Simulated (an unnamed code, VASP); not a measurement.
**HfN in VASP and in the unnamed code**

The input INCAR:

```
SYSTEM = HfN
PREC = Accurate ; ENCUT = 520
EDIFF = 1E-6 ; ISMEAR = 0
SIGMA = 0.15 ; LREAL = .False.
LASPH = .True. ; NELM = 100
ALGO = Normal ; ISIF = 2
LWAVE = .False. ; LCHARG = .True.
LELF = .True. ; LVHAR = .True.
NBANDS = 14
```

File KPOINTS:

```
Automatic mesh
0
Gamma
  16 16 16
  0 0 0
```

Contents of POSCAR:

```
HfN
1.0
    0.0000000000      2.3627661750      2.4548220000
    2.5468778250      0.0000000000      2.4548220000
    2.5468778250      2.3627661750      0.0000000000
Hf N
1 1
Direct
    0.0000000000      0.0000000000      0.0000000000
    0.7500000000      0.7500000000      0.7500000000
```

Input for the unnamed code:

```yaml
crystal:
  lattice:
    - [0.0, 2.362766175, 2.454822]
    - [2.546877825, 0.0, 2.454822]
    - [2.546877825, 2.362766175, 0.0]
  atoms:
    - { symbol: Hf, position: [0.0, 0.0, 0.0] }
    - { symbol: "N", position: [0.75, 0.75, 0.75] }
basis:
  ecutwfc: 420
kpoints:
  mp_grid: { grid: [16, 16, 16] }
hamiltonian:
  xc: lda
scf:
  occupations: { method: gaussian, width: 0.15 }
output:
  forces: true
  stress: true
  eigenvalues: true
```

Change from the starting cell: strain +0.0375 x Voigt [1, -1, 0, 0, 0, 0], atoms carried along.

Alike in both runs: task single point; functional LDA; k mesh 16 × 16 × 16; occupations gaussian, width 0.15 eV; no spin polarisation.

|  | VASP | unnamed code |
| --- | --- | --- |
| version | VASP 6.6.1 | unnamed code |
| potentials or method | VASP PAW LDA potentials, release 64 (Hf_pv, N) | scalar-relativistic, plane waves, PAW |
| plane-wave cutoff (eV) | 520 | 420 |
| valence electrons in the cell | 15 | 31 |

```tsv
	VASP	unnamed code	unnamed code less VASP
gap on the k mesh at the Fermi level (eV)	none	none	-
pressure (GPa)	-9.9	-9.6	+0.36
traceless stress, the component that is largest in VASP (GPa)	-6.04	-6.06	-0.027
```

LDA's correlation is that of Perdew and Zunger in VASP and of Perdew and Wang (1992) in the unnamed code. A gap of «none» marks a metal or a gap that the smearing closes. VASP's potentials hold 15 valence electrons a cell and the unnamed code's 31, so a difference there can come from the potentials and not from the codes.

Spin-orbit coupling is off throughout.

Time and hardware:

- unnamed code: 36 s of wall time on 1 thread of an Intel Xeon at 2.7 GHz, started by `dft run input.yaml --threads 1 --pin off --max-ram 2560MiB --backend cpu --events-out ev --progress --plain --runs-dir out`.

Each time is that of a single run on a host shared with other jobs, which can slow it. A time includes anything else that the run computed. The unnamed code was a development build.
